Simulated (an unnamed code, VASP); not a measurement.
**Ag2HCl2: VASP beside the unnamed code**

```xyz
5
Lattice="3.8966 0.0000 0.0000 0.0000 3.8966 0.0000 0.0000 0.0000 20.1479" Properties=species:S:1:pos:R:3 pbc="T T T"
Ag    0.0000    0.0000    4.0000
Ag    1.9483    1.9483    6.7245
Cl    1.9483    1.9483    4.0000
Cl    0.0000    0.0000    6.8479
H     0.4871    0.4871   10.1479
```

Alike in both runs: task single point; functional PBE; dispersion D3(BJ); k mesh 7 × 7 × 1; occupations gaussian, width 0.05 eV; collinear spin.

|  | VASP | unnamed code |
| --- | --- | --- |
| version | VASP 6.6.1 | unnamed code |
| potentials or method | VASP PAW PBE potentials, release 64 (Ag, Cl, H) | scalar-relativistic, plane waves, PAW |
| plane-wave cutoff (eV) | 520 | 420 |
| valence electrons in the cell | 37 | 53 |

VASP gave:

| Quantity | Value |
| --- | --- |
| gap on the k mesh at the Fermi level (eV) | 1.12 |
| least direct gap on the mesh (eV) | 2.54 |
| rms of the force components (eV/Å) | 0.096 |
| net moment per atom (μB) | 0.20 |
| size of the moment on the site where the two differ most (μB) | 0.38 |

Question: Estimate the unnamed code's values.

Answer: gap on the k mesh at the Fermi level (eV): 1.12; least direct gap on the mesh (eV): 2.55; rms of the force components (eV/Å): 0.095; net moment per atom (μB): 0.20; size of the moment on the site where the two differ most (μB): 0.91.

Site moments also hang on the region over which each program counts them. VASP's potentials hold 37 valence electrons a cell and the unnamed code's 53, so a difference there can come from the potentials and not from the codes.

Time and hardware:

- unnamed code: 25 s of wall time on 1 thread of an Intel Xeon 6975P-C (Granite Rapids), started by `dft run input.yaml --threads 1 --pin off --max-ram 3072MiB --backend cpu --events-out ev --progress --plain --runs-dir out`.

Each time is that of a single run on a host shared with other jobs, which can slow it. A run may also have computed things that aren't shown. The unnamed code was a development build. These times show the scale of the cost.
